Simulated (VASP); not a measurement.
# TaN (Fm-3m) in VASP: single point with PBE+U

Aim: the single point of TaN with PBE+U.

Everything below comes from runs of VASP 6.6.1. Logs are shortened: lines on timing, memory, paths and dates and some standing lists are left out, and cuts for length are marked.

### Step 1. The cell of the first run

Symmetry: Fm-3m, No. 225, cubic system. The conventional cell has a = 4.358 Å, b = 4.358 Å, c = 4.358 Å, α = 90.00°, β = 90.00°, γ = 90.00°. Ta (site symmetry m-3m) has 6 N at 2.18 Å within 2.9 Å. Within 2.9 Å of N (site symmetry m-3m) lie 6 Ta at 2.18 Å.

### Step 2. Single point, PBE+U, collinear spin

File INCAR:

```
SYSTEM = TaN
PREC = Accurate
ENCUT = 700
EDIFF = 1E-6
ISMEAR = 0
SIGMA = 0.05
LREAL = .False.
LASPH = .True.
NELM = 200
ALGO = Normal
ISIF = 2
LWAVE = .False.
LCHARG = .False.
ISPIN = 2
MAGMOM = -0.06 -0.06 -0.03 -0.03
LORBIT = 11
LMAXMIX = 4
LDAU = .True.
LDAUTYPE = 2
LDAUL = 2 -1
LDAUU = 6 0
LDAUJ = 0 0
LDAUPRINT = 1
GGA = PE
NBANDS = 30
GGA_COMPAT = .False.
```

File KPOINTS:

```
regular mesh
0
Gamma
  7 7 7
  0 0 0
```

File POSCAR:

```
TaN
1.0
    0.0000000000      2.1790013100      2.1790013100
    2.1790013100      0.0000000000      2.1790013100
    4.3580026200      4.3580026200      0.0000000000
Ta N
2 2
Direct
    0.5000000000      0.5000000000      0.2500000000
    0.5000000000      0.5000000000      0.7500000000
    0.0000000000      0.0000000000      0.0000000000
    0.0000000000      0.0000000000      0.5000000000
```

Potentials or basis: VASP PAW PBE potentials, release 64 (Ta_sv_GW, N).

Run with:

```bash
$ cat potpaw_PBE.64/Ta_sv_GW/POTCAR potpaw_PBE.64/N/POTCAR > POTCAR
$ mpirun -np 1 vasp_std > vasp.out
```

OUTCAR:

```text
SYSTEM = TaN
   PREC = Accurate
   ENCUT = 700
   EDIFF = 1E-6
   ISMEAR = 0
   LREAL = .False.
   LASPH = .True.
   NELM = 200
   ISIF = 2
   ISPIN = 2
   LORBIT = 11
   GGA = PE

 ion  position               nearest neighbor table
   1  0.500  0.500  0.250-   3 2.18   3 2.18   4 2.18   3 2.18   4 2.18   4 2.18   2 3.08   2 3.08
                             2 3.08   2 3.08   2 3.08   2 3.08
   2  0.500  0.500  0.750-   4 2.18   3 2.18   4 2.18   3 2.18   4 2.18   3 2.18   1 3.08   1 3.08
                             1 3.08   1 3.08   1 3.08   1 3.08
   3  0.000  0.000  0.000-   2 2.18   1 2.18   2 2.18   1 2.18   2 2.18   1 2.18
   4  0.000  0.000  0.500-   1 2.18   1 2.18   2 2.18   1 2.18   2 2.18   2 2.18

  LATTYP: Found a trigonal (rhomboedric) cell.
 ALAT       =     5.3374413584
 COS(alpha) =     0.8333333333

  Lattice vectors:

 A1 = (   4.3580026200,   2.1790013100,  -2.1790013100)
 A2 = (   2.1790013100,   2.1790013100,  -4.3580026200)
 A3 = (   2.1790013100,   4.3580026200,  -2.1790013100)

Analysis of symmetry for initial positions (statically):
=====================================================================
 Subroutine PRICEL returns following result:

  LATTYP: Found a face centered cubic cell.
 ALAT       =     4.3580026200
[... 12 lines left out ...]
 Subroutine GETGRP returns: Found 12 space group operations
 (whereof 12 operations were pure point group operations)
 out of a pool of 12 trial point group operations.

The static configuration has the point symmetry D_3d.

Analysis of symmetry for dynamics (positions and initial velocities):
=====================================================================
 Subroutine PRICEL returns following result:

  LATTYP: Found a face centered cubic cell.
 ALAT       =     4.3580026200
[... 12 lines left out ...]
 Subroutine GETGRP returns: Found 12 space group operations
 (whereof 12 operations were pure point group operations)
 out of a pool of 12 trial point group operations.

The dynamic configuration has the point symmetry D_3d.

Analysis of structural, dynamic, and magnetic symmetry:
=====================================================================
 Subroutine PRICEL returns following result:

  LATTYP: Found a face centered cubic cell.
 ALAT       =     4.3580026200
[... 12 lines left out ...]
 Subroutine GETGRP returns: Found 12 space group operations
 (whereof 12 operations were pure point group operations)
 out of a pool of 12 trial point group operations.

The overall configuration has the point symmetry D_3d.

 Subroutine INISYM returns: Found 12 space group operations
 (whereof 12 operations are pure point group operations),
 and found     2 'primitive' translations

----------------------------------------------------------------------------------------

                                     Primitive cell

  volume of cell :      20.6920

  direct lattice vectors                    reciprocal lattice vectors
     0.000000000  2.179001310  2.179001310    -0.229462918  0.229462918  0.229462918
[... 138 lines left out ...]
 -0.0009 -0.0004  0.1837 -0.0004  0.0000
  0.0012 -0.0012 -0.0004  0.2505 -0.0008
  0.0000  0.0008  0.0000 -0.0008  0.1837

spin component  2

  0.2505  0.0012 -0.0009  0.0012  0.0000
  0.0012  0.2505 -0.0004 -0.0012  0.0008
 -0.0009 -0.0004  0.1837 -0.0004  0.0000
  0.0012 -0.0012 -0.0004  0.2505 -0.0008
  0.0000  0.0008  0.0000 -0.0008  0.1837

 occupancies and eigenvectors

  o =  0.1837  v = -0.0001 -0.0111 -0.0099  0.0110  0.9998  0.0000  0.0000  0.0000  0.0000  0.0000      0.0000  0.0000  0.0000  0.0000  0.0000  0.0000  0.0000  0.0000  0.0000  0.0000
  o =  0.1837  v = -0.0128 -0.0063 -0.9998 -0.0065 -0.0099  0.0000  0.0000  0.0000  0.0000  0.0000      0.0000  0.0000  0.0000  0.0000  0.0000  0.0000  0.0000  0.0000  0.0000  0.0000
  o =  0.1837  v =  0.0000  0.0000  0.0000  0.0000  0.0000 -0.0002 -0.0112 -0.0120  0.0110  0.9998      0.0000  0.0000  0.0000  0.0000  0.0000  0.0000  0.0000  0.0000  0.0000  0.0000
  o =  0.1837  v =  0.0000  0.0000  0.0000  0.0000  0.0000 -0.0128 -0.0063 -0.9998 -0.0065 -0.0120      0.0000  0.0000  0.0000  0.0000  0.0000  0.0000  0.0000  0.0000  0.0000  0.0000
  o =  0.2481  v =  0.5774 -0.5774  0.0000 -0.5774  0.0000  0.0000  0.0000  0.0000  0.0000  0.0000      0.0000  0.0000  0.0000  0.0000  0.0000  0.0000  0.0000  0.0000  0.0000  0.0000
  o =  0.2481  v =  0.0000  0.0000  0.0000  0.0000  0.0000  0.5774 -0.5774  0.0000 -0.5774  0.0000      0.0000  0.0000  0.0000  0.0000  0.0000  0.0000  0.0000  0.0000  0.0000  0.0000
  o =  0.2517  v = -0.0374  0.6876  0.0007 -0.7250  0.0156  0.0000  0.0000  0.0000  0.0000  0.0000      0.0000  0.0000  0.0000  0.0000  0.0000  0.0000  0.0000  0.0000  0.0000  0.0000
  o =  0.2517  v =  0.8155  0.4401 -0.0156  0.3754  0.0007  0.0000  0.0000  0.0000  0.0000  0.0000      0.0000  0.0000  0.0000  0.0000  0.0000  0.0000  0.0000  0.0000  0.0000  0.0000
  o =  0.2517  v =  0.0000  0.0000  0.0000  0.0000  0.0000 -0.0706  0.6691  0.0014 -0.7397  0.0156      0.0000  0.0000  0.0000  0.0000  0.0000  0.0000  0.0000  0.0000  0.0000  0.0000
  o =  0.2517  v =  0.0000  0.0000  0.0000  0.0000  0.0000  0.8133  0.4678 -0.0156  0.3455  0.0014      0.0000  0.0000  0.0000  0.0000  0.0000  0.0000  0.0000  0.0000  0.0000  0.0000

atom =   2  type =  1  l = 2

 onsite density matrix

spin component  1

  0.2505  0.0012 -0.0009  0.0012 -0.0000
  0.0012  0.2505 -0.0004 -0.0012  0.0008
 -0.0009 -0.0004  0.1837 -0.0004  0.0000
  0.0012 -0.0012 -0.0004  0.2505 -0.0008
 -0.0000  0.0008  0.0000 -0.0008  0.1837

spin component  2

  0.2505  0.0012 -0.0009  0.0012 -0.0000
  0.0012  0.2505 -0.0004 -0.0012  0.0008
 -0.0009 -0.0004  0.1837 -0.0004  0.0000
  0.0012 -0.0012 -0.0004  0.2505 -0.0008
 -0.0000  0.0008  0.0000 -0.0008  0.1837

 occupancies and eigenvectors

  o =  0.1837  v =  0.0128  0.0064  0.9999  0.0063 -0.0048  0.0000  0.0000  0.0000  0.0000  0.0000      0.0000  0.0000  0.0000  0.0000  0.0000  0.0000  0.0000  0.0000  0.0000  0.0000
  o =  0.1837  v =  0.0001 -0.0110  0.0048  0.0111  0.9999  0.0000  0.0000  0.0000  0.0000  0.0000      0.0000  0.0000  0.0000  0.0000  0.0000  0.0000  0.0000  0.0000  0.0000  0.0000
  o =  0.1837  v =  0.0000  0.0000  0.0000  0.0000  0.0000  0.0128  0.0065  0.9998  0.0063 -0.0080      0.0000  0.0000  0.0000  0.0000  0.0000  0.0000  0.0000  0.0000  0.0000  0.0000
  o =  0.1837  v =  0.0000  0.0000  0.0000  0.0000  0.0000  0.0001 -0.0110  0.0080  0.0111  0.9998      0.0000  0.0000  0.0000  0.0000  0.0000  0.0000  0.0000  0.0000  0.0000  0.0000
  o =  0.2481  v =  0.5774 -0.5774  0.0000 -0.5774  0.0000  0.0000  0.0000  0.0000  0.0000  0.0000      0.0000  0.0000  0.0000  0.0000  0.0000  0.0000  0.0000  0.0000  0.0000  0.0000
  o =  0.2481  v =  0.0000  0.0000  0.0000  0.0000  0.0000  0.5774 -0.5774  0.0000 -0.5774  0.0000      0.0000  0.0000  0.0000  0.0000  0.0000  0.0000  0.0000  0.0000  0.0000  0.0000
  o =  0.2517  v = -0.3075  0.5012  0.0059 -0.8087  0.0145  0.0000  0.0000  0.0000  0.0000  0.0000      0.0000  0.0000  0.0000  0.0000  0.0000  0.0000  0.0000  0.0000  0.0000  0.0000
  o =  0.2517  v =  0.7563  0.6444 -0.0145  0.1118  0.0059  0.0000  0.0000  0.0000  0.0000  0.0000      0.0000  0.0000  0.0000  0.0000  0.0000  0.0000  0.0000  0.0000  0.0000  0.0000
  o =  0.2517  v =  0.0000  0.0000  0.0000  0.0000  0.0000 -0.2780  0.5257  0.0053 -0.8038  0.0147      0.0000  0.0000  0.0000  0.0000  0.0000  0.0000  0.0000  0.0000  0.0000  0.0000
  o =  0.2517  v =  0.0000  0.0000  0.0000  0.0000  0.0000 -0.7676 -0.6246  0.0147 -0.1430 -0.0053      0.0000  0.0000  0.0000  0.0000  0.0000  0.0000  0.0000  0.0000  0.0000  0.0000

 number of electron      35.9999999 magnetization       0.0000004

 Free energy of the ion-electron system (eV)
  ---------------------------------------------------
  ext. energy  EPLUGINS =         0.00000000
  ---------------------------------------------------
  free energy    TOTEN  =       -37.89600297 eV

  energy without entropy =      -37.89453261  energy(sigma->0) =      -37.89526779

 E-fermi :  15.1160     XC(G=0): -13.9606

 val. band max:       15.0849496698   @ k =  -0.1429   0.1429   0.0000
 cond. band min:      15.1245267122   @ k =  -0.2857   0.0000   0.1429
 fundamental gap:      0.0395770424
 Fermi energy:        15.1160059689

 spin component 1

 k-point     1 :       0.0000    0.0000    0.0000
  band No.  band energies     occupation
      1     -55.7665      1.00000
      2     -55.7040      1.00000
      3     -22.8102      1.00000
      4     -21.9902      1.00000
      5     -21.9902      1.00000
      6     -21.9020      1.00000
[... 1577 lines left out ...]
     29      24.7618      0.00000
     30      26.3087      0.00000

 [... further k-points ...]
[... 5 lines left out ...]
  --------------------------------------------------------------------------------------
  -------------------------------------------------------------------------------------
  Total        9.0510427      9.0510427      9.0510427     -0.0507135      0.0507135      0.0507135
  in kB      350.4101929    350.4101929    350.4101929     -1.9633672      1.9633672      1.9633672
  external PRESSURE =     350.4101929 kB  Pullay stress =       0.0000000 kB

 VOLUME and BASIS-vectors are now :
 -----------------------------------------------------------------------------
  energy-cutoff  :      700.00
  volume of cell :       41.38
      direct lattice vectors                 reciprocal lattice vectors
     0.000000000  2.179001310  2.179001310    -0.229462918  0.229462918  0.229462918
     2.179001310  0.000000000  2.179001310     0.229462918 -0.229462918  0.229462918
     4.358002620  4.358002620  0.000000000     0.114731459  0.114731459 -0.114731459

 POSITION                                       TOTAL-FORCE (eV/Angst)
 -----------------------------------------------------------------------------------
      2.17900      2.17900      2.17900         0.000000      0.000000     -0.000000
      4.35800      4.35800      2.17900        -0.000000     -0.000000     -0.000000
      0.00000      0.00000      0.00000        -0.000000     -0.000000      0.000000
      2.17900      2.17900      0.00000        -0.000000     -0.000000      0.000000
 -----------------------------------------------------------------------------------
    total drift:                                0.000000      0.000000      0.000000

  FREE ENERGIE OF THE ION-ELECTRON SYSTEM (eV)
  ---------------------------------------------------
  free  energy   TOTEN  =       -37.8960029684 eV

  energy  without entropy=      -37.8945326129  energy(sigma->0) =      -37.89526779

 total charge

# of ion       s       p       d       f       tot
--------------------------------------------------
    1        3.050   6.067   2.195   0.157  11.468
    2        3.050   6.067   2.195   0.157  11.468
    3        1.228   2.584   0.000   0.000   3.812
    4        1.228   2.584   0.000   0.000   3.812
--------------------------------------------------
tot          8.557  17.302   4.389   0.313  30.561

 magnetization (x)

# of ion       s       p       d       f       tot
--------------------------------------------------
    1        0.000   0.000  -0.000   0.000   0.000
    2        0.000   0.000  -0.000   0.000   0.000
    3       -0.000  -0.000   0.000   0.000  -0.000
    4       -0.000  -0.000   0.000   0.000  -0.000
--------------------------------------------------
tot          0.000   0.000  -0.000   0.000   0.000
```

Wall time 6.2 min (1 thread of Intel Xeon Platinum 8259CL at 2.50GHz (Skylake/Cascade Lake), shared host); peak memory 0.31 GiB.

Results:

| Quantity | Value |
| --- | --- |
| Free energy | -37.8960 eV |
| Pressure | 35.0 GPa |
| Band gap on the k mesh | zero (filled and empty bands overlap) |
| Net moment | 0.00 μB per cell |
| Valence electrons inside the program's atomic spheres | Ta 11.47; N 3.81 |

Eigenvalues of the final occupation matrices:
```csv
site,spin,trace,eigenvalues
site 1 d,1,1.12,0.18 0.18 0.25 0.25 0.25
site 1 d,2,1.12,0.18 0.18 0.25 0.25 0.25
site 2 d,1,1.12,0.18 0.18 0.25 0.25 0.25
site 2 d,2,1.12,0.18 0.18 0.25 0.25 0.25
```

Caveat: the cell stands under pressure; spin-orbit coupling is left out, which moves the levels of the heavy elements.

The gap in the log of VASP goes by the Fermi energy; the results here count the filled bands.